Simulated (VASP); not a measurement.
# Si5N (P-62m) in VASP: single point with PBE

Aim: the single point of Si5N with PBE.

Program: VASP 6.6.1. These are calculated values, not measurements. Logs are shortened: lines on timing, memory, paths and dates and some standing lists are left out, and cuts for length are marked.

### 1 The cell of the first run

Symmetry: P-62m, No. 189, hexagonal system. The conventional cell has a = 4.514 Å, b = 4.514 Å, c = 4.393 Å, α = 90.00°, β = 90.00°, γ = 120.00°. Si (site symmetry -6) has 3 N at 2.61 Å and 9 Si at 2.61 to 2.67 Å within 3.4 Å. Si (site symmetry m2m) has 10 Si at 2.53 to 2.67 Å and 2 N at 2.64 Å within 3.3 Å. Within 3.4 Å of N (site symmetry -62m) lie 12 Si at 2.61 to 2.64 Å.

The cell was generated, and may not be a known phase.

### 2 Single point, PBE

INCAR reads:

```
SYSTEM = Si5N
PREC = Accurate
ENCUT = 600
EDIFF = 1E-6
ISMEAR = 0
SIGMA = 0.2
LREAL = .False.
LASPH = .True.
NELM = 120
ALGO = Normal
ISIF = 2
LWAVE = .False.
LCHARG = .False.
GGA = PE
NBANDS = 22
GGA_COMPAT = .False.
```

KPOINTS reads:

```
regular mesh
0
Gamma
  4 4 4
  0 0 0
```

POSCAR reads:

```
Si5N
1.0
    4.5141264332      0.0000000029      0.0000000000
   -2.2570632191      3.9093481656      0.0000000000
    0.0000000000      0.0000000000      4.3928240211
Si N
5 1
Direct
    0.3333333333      0.6666666667      0.5000000000
    0.0000000000      0.6759891192      0.0000000000
    0.6759891192      0.0000000000      0.0000000000
    0.3240108808      0.3240108808      0.0000000000
    0.6666666667      0.3333333333      0.5000000000
    0.0000000000      0.0000000000      0.5000000000
```

Potentials or basis: VASP PAW PBE potentials, release 64 (Si, N).

The run is started by

```
$ cat potpaw_PBE.64/Si/POTCAR potpaw_PBE.64/N/POTCAR > POTCAR
$ mpirun -np 1 vasp_std > vasp.out
```

OUTCAR:

```text
SYSTEM = Si5N
   PREC = Accurate
   ENCUT = 600
   EDIFF = 1E-6
   ISMEAR = 0
   LREAL = .False.
   LASPH = .True.
   NELM = 120
   ISIF = 2
   GGA = PE

 ion  position               nearest neighbor table
   1  0.333  0.667  0.500-   5 2.61   5 2.61   5 2.61   2 2.67   2 2.67   3 2.67   3 2.67   4 2.67
                             4 2.67
   2  0.000  0.676  0.000-   3 2.53   4 2.53   4 2.64   3 2.64   3 2.64   4 2.64   1 2.67   1 2.67
                             5 2.67   5 2.67
   3  0.676  0.000  0.000-   2 2.53   4 2.53   4 2.64   2 2.64   4 2.64   2 2.64   5 2.67   5 2.67
                             1 2.67   1 2.67
   4  0.324  0.324  0.000-   2 2.53   3 2.53   2 2.64   3 2.64   3 2.64   2 2.64   1 2.67   1 2.67
                             5 2.67   5 2.67
   5  0.667  0.333  0.500-   1 2.61   1 2.61   1 2.61   3 2.67   3 2.67   2 2.67   2 2.67   4 2.67
                             4 2.67
   6  0.000  0.000  0.500-

  LATTYP: Found a hexagonal cell.
 ALAT       =     4.5141264332
 C/A-ratio  =     0.9731282644

  Lattice vectors:

 A1 = (   4.5141264332,   0.0000000029,   0.0000000000)
 A2 = (  -2.2570632191,   3.9093481656,   0.0000000000)
 A3 = (   0.0000000000,   0.0000000000,   4.3928240211)

Analysis of symmetry for initial positions (statically):
=====================================================================
 Subroutine PRICEL returns:
 Original cell was already a primitive cell.

 Routine SETGRP: Setting up the symmetry group for a
 hexagonal supercell.

 Subroutine GETGRP returns: Found 12 space group operations
 (whereof 12 operations were pure point group operations)
 out of a pool of 24 trial point group operations.

The static configuration has the point symmetry D_3h.

Analysis of symmetry for dynamics (positions and initial velocities):
=====================================================================
 Subroutine PRICEL returns:
 Original cell was already a primitive cell.

 Routine SETGRP: Setting up the symmetry group for a
 hexagonal supercell.

 Subroutine GETGRP returns: Found 12 space group operations
 (whereof 12 operations were pure point group operations)
 out of a pool of 24 trial point group operations.

The dynamic configuration has the point symmetry D_3h.

 Subroutine INISYM returns: Found 12 space group operations
 (whereof 12 operations are pure point group operations),
 and found     1 'primitive' translations

----------------------------------------------------------------------------------------

                                     Primitive cell

  volume of cell :      77.5214

  direct lattice vectors                    reciprocal lattice vectors
     4.514126433  0.000000003  0.000000000     0.221526804  0.127898560  0.000000000
    -2.257063219  3.909348166  0.000000000    -0.000000000  0.255797119  0.000000000
     0.000000000  0.000000000  4.392824021     0.000000000  0.000000000  0.227643993

  length of vectors
     4.514126433  4.514126433  4.392824021     0.255797119  0.255797119  0.227643993

  position of ions in fractional coordinates (direct lattice)
     0.333333333  0.666666667  0.500000000
     0.000000000  0.675989119  0.000000000
     0.675989119  0.000000000  0.000000000
     0.324010881  0.324010881  0.000000000
     0.666666667  0.333333333  0.500000000
     0.000000000  0.000000000  0.500000000

  ion indices of the primitive-cell ions
   primitive index   ion index
                 1           1
                 2           2
                 3           3
                 4           4
                 5           5
                 6           6

----------------------------------------------------------------------------------------

 KPOINTS: regular mesh

Automatic generation of k-mesh.
 Grid dimensions read from file:
 generate k-points for:    4    4    4

 Generating k-lattice:

  Cartesian coordinates                     Fractional coordinates (reciprocal lattice)
     0.055381701  0.031974640  0.000000000     0.250000000  0.000000000  0.000000000
    -0.000000000  0.063949280  0.000000000     0.000000000  0.250000000  0.000000000
     0.000000000  0.000000000  0.056910998     0.000000000  0.000000000  0.250000000

  Length of vectors
     0.063949280  0.063949280  0.056910998

  Shift w.r.t. Gamma in fractional coordinates (k-lattice)
     0.000000000  0.000000000  0.000000000

 Subroutine IBZKPT returns following result:
 ===========================================

 Found     12 irreducible k-points:

 Following reciprocal coordinates:
            Coordinates               Weight
  0.000000  0.000000  0.000000      1.000000
  0.250000 -0.000000  0.000000      6.000000
  0.500000 -0.000000  0.000000      3.000000
  0.250000  0.250000  0.000000      6.000000
  0.000000  0.000000  0.250000      2.000000
  0.250000 -0.000000  0.250000     12.000000
  0.500000 -0.000000  0.250000      6.000000
  0.250000  0.250000  0.250000     12.000000
  0.000000  0.000000  0.500000      1.000000
  0.250000 -0.000000  0.500000      6.000000
  0.500000 -0.000000  0.500000      3.000000
  0.250000  0.250000  0.500000      6.000000
   k-points           NKPTS =     12   k-points in BZ     NKDIM =     12   number of bands    NBANDS=     22
   number of dos      NEDOS =    301   number of ions     NIONS =      6
   total plane-waves  NPLWV =  46656
   dimension x,y,z NGX =    36 NGY =   36 NGZ =   36
   dimension x,y,z NGXF=    72 NGYF=   72 NGZF=   72
   ions per type =               5   1
   NGX,Y,Z   is equivalent  to a cutoff of  13.26, 13.26, 13.62 a.u.
   NGXF,Y,Z  is equivalent  to a cutoff of  26.52, 26.52, 27.25 a.u.
 SYSTEM =  Si5N
   PREC   = accura    normal or accurate (medium, high low for compatibility)
   ISTART =      0    job   : 0-new  1-cont  2-samecut
   ICHARG =      2    charge: 1-file 2-atom 10-const
   ISPIN  =      1    spin polarized calculation?
   LNONCOLLINEAR =      F non collinear calculations
   LSORBIT =      F    spin-orbit coupling
   LASPH  =      T    aspherical Exc in radial PAW
   ENCUT  =  600.0 eV  44.10 Ry    6.64 a.u.   9.02  9.02  8.77*2*pi/ulx,y,z
   NELM   =    120;   NELMIN=  2; NELMDL= -5     # of ELM steps
   EDIFF  = 0.1E-05   stopping-criterion for ELM
   LREAL  =      F    real-space projection
[... 7 lines left out ...]
   TEBEG  =    0.0;   TEEND  =   0.0 temperature during run
   PSTRESS=    0.0 pullay stress
   NELECT =      25.0000    total number of electrons
   NUPDOWN=      -1.0000    fix difference up-down
   EMIN   =  10.00;   EMAX   =-10.00  energy-range for DOS
   EFERMI =   0.00;   METHOD = LEGACY
   ISMEAR =     0;   SIGMA  =   0.20  broadening in eV -4-tet -1-fermi 0-gaus
   EFERMI_NEDOS =   21; number of points for ismear=-14 and -15
   IALGO  =     38    algorithm
   IMIX   =      4    mixing-type and parameters
     AMIX     =   0.40;   BMIX     =  1.00
     AMIX_MAG =   1.60;   BMIX_MAG =  1.00
  volume/ion in A,a.u.               =      12.92        87.19
  Fermi-wavevector in a.u.,A,eV,Ry     =   1.122658  2.121516 17.148258  1.260361
  Thomas-Fermi vector in A             =   2.259320
   LORBIT       =      0    0 simple, 1 ext, 2 COOP (PROOUT), +10 PAW based schemes
   GGA     = PE    functional components
   LHFCALC =     F    Hartree Fock is set to
   AEXX    =    0.0000 exact exchange contribution
   IVDW    =     0    specifies the selected vdW correction
   LEPSILON=     F    determine dielectric tensor
   LRPA    =     F    only Hartree local field effects (RPA)
 non-spin polarized calculation
 Gauss-broadening in eV      SIGMA  =   0.20
  energy-cutoff  :      600.00
  volume of cell :       77.52
 maximum number of plane-waves:      2602
 NGX is ok and might be reduce to    36

 number of electron      24.9999998 magnetization

 Free energy of the ion-electron system (eV)
  ---------------------------------------------------
  ext. energy  EPLUGINS =         0.00000000
  ---------------------------------------------------
  free energy    TOTEN  =       -29.96433932 eV

  energy without entropy =      -29.92166663  energy(sigma->0) =      -29.94300297

 E-fermi :   9.9939     XC(G=0): -11.4147

 val. band max:        9.8818081582   @ k =   0.2500  -0.0000   0.5000
 cond. band min:      10.0629076709   @ k =   0.2500   0.2500   0.5000
 fundamental gap:      0.1810995127
 Fermi energy:         9.9939135817

 k-point     1 :       0.0000    0.0000    0.0000
  band No.  band energies     occupation
      1      -5.6901      2.00000
      2      -1.4029      2.00000
      3       2.7633      2.00000
      4       2.7878      2.00000
      5       3.9071      2.00000
      6       4.2068      2.00000
[... 14 lines left out ...]
     21      14.4696      0.00000
     22      16.8953      0.00000

 k-point     2 :       0.2500   -0.0000    0.0000
  band No.  band energies     occupation
      1      -5.2221      2.00000
      2      -1.7209      2.00000
      3       0.8936      2.00000
      4       2.5245      2.00000
      5       2.8675      2.00000
      6       3.3305      2.00000
[... 14 lines left out ...]
     21      15.8372      0.00000
     22      16.1692      0.00000

 k-point     3 :       0.5000   -0.0000    0.0000
  band No.  band energies     occupation
      1      -4.4144      2.00000
      2      -2.6048      2.00000
      3      -0.1240      2.00000
      4       2.2577      2.00000
      5       2.9416      2.00000
      6       4.3242      2.00000
[... 14 lines left out ...]
     21      15.6949      0.00000
     22      16.8887      0.00000
[... 176 lines left out ...]
 k-point    11 :       0.5000   -0.0000    0.5000
  band No.  band energies     occupation
      1      -3.8735      2.00000
      2      -0.9614      2.00000
      3      -0.8618      2.00000
      4      -0.5389      2.00000
      5       2.2647      2.00000
      6       3.2955      2.00000
[... 14 lines left out ...]
     21      15.0655      0.00000
     22      15.6164      0.00000

 k-point    12 :       0.2500    0.2500    0.5000
  band No.  band energies     occupation
      1      -3.8917      2.00000
      2      -1.4939      2.00000
      3      -0.1634      2.00000
      4       0.7699      2.00000
      5       0.8621      2.00000
      6       1.1807      2.00000
[... 14 lines left out ...]
     21      14.8624      0.00000
     22      15.3916      0.00000

------------------------ aborting loop because EDIFF is reached ----------------------------------------

  FORCE on cell =-STRESS in cart. coord.  units (eV):
  Direction    XX          YY          ZZ          XY          YZ          ZX
  --------------------------------------------------------------------------------------
  -------------------------------------------------------------------------------------
  Total       -0.2557987     -0.2557987      0.1102243     -0.0000000      0.0000000      0.0000000
  in kB       -5.2867298     -5.2867298      2.2780653     -0.0000000      0.0000000      0.0000000
  external PRESSURE =      -2.7651314 kB  Pullay stress =       0.0000000 kB

 VOLUME and BASIS-vectors are now :
 -----------------------------------------------------------------------------
  energy-cutoff  :      600.00
  volume of cell :       77.52
      direct lattice vectors                 reciprocal lattice vectors
     4.514126433  0.000000003  0.000000000     0.221526804  0.127898560  0.000000000
    -2.257063219  3.909348166  0.000000000    -0.000000000  0.255797119  0.000000000
     0.000000000  0.000000000  4.392824021     0.000000000  0.000000000  0.227643993

 POSITION                                       TOTAL-FORCE (eV/Angst)
 -----------------------------------------------------------------------------------
     -0.00000      2.60623      2.19641         0.000000      0.000000      0.000000
     -1.52575      2.64268      0.00000         0.025634     -0.044400      0.000000
      3.05150      0.00000      0.00000        -0.051268     -0.000000      0.000000
      0.73131      1.26667      0.00000         0.025634      0.044400      0.000000
      2.25706      1.30312      2.19641         0.000000      0.000000      0.000000
      0.00000      0.00000      2.19641         0.000000      0.000000      0.000000
 -----------------------------------------------------------------------------------
    total drift:                                0.000000      0.000000     -0.000000

  FREE ENERGIE OF THE ION-ELECTRON SYSTEM (eV)
  ---------------------------------------------------
  free  energy   TOTEN  =       -29.9643393230 eV

  energy  without entropy=      -29.9216666257  energy(sigma->0) =      -29.94300297
```

Wall time 17 s (1 thread of Intel Xeon (Emerald Rapids), shared host); peak memory 0.2 GiB.

Results:

| Item | Value |
| --- | --- |
| Free energy | -29.9643 eV |
| Pressure | -0.3 GPa |
| Largest force | 0.051 eV/Å |
| Band gap on the k mesh | zero (an odd number of electrons rules out a gap without spin polarisation) |

Forces in eV/Å, atoms in the order of the input:
```
Si   0.000  0.000  0.000
Si   0.026 -0.044  0.000
Si  -0.051  0.000  0.000
Si   0.026  0.044  0.000
Si   0.000  0.000  0.000
N    0.000  0.000  0.000
```

Levels at points of the mesh, in eV from the Fermi level:
| k point | band 9 | band 10 | band 11 | band 12 | band 13 | band 14 | band 15 | band 16 |
| --- | --- | --- | --- | --- | --- | --- | --- | --- |
| (0.00, 0.00, 0.00) | -5.24 | -2.21 | -1.28 | -0.63 | -0.63 | 0.68 | 1.26 | 1.26 |
| (0.50, 0.00, 0.00) | -2.76 | -1.97 | -1.82 | -0.60 | 0.16 | 0.44 | 0.52 | 1.70 |
| (0.00, 0.00, 0.50) | -3.82 | -3.72 | -3.45 | -3.45 | -3.41 | -3.41 | -0.33 | 1.45 |
| (0.50, 0.00, 0.50) | -0.53 | -0.32 | -0.18 | 0.59 | 2.05 | 2.15 | 2.82 | 3.12 |

Caveat: the k points lie up to 0.40 Å⁻¹ apart, too coarse for converged energies and pressures of a metal; an odd number of electrons without spin polarisation forces a metal; a magnetic or distorted state may lie lower.

The gap in the log of VASP goes by the Fermi energy; the results here count the filled bands.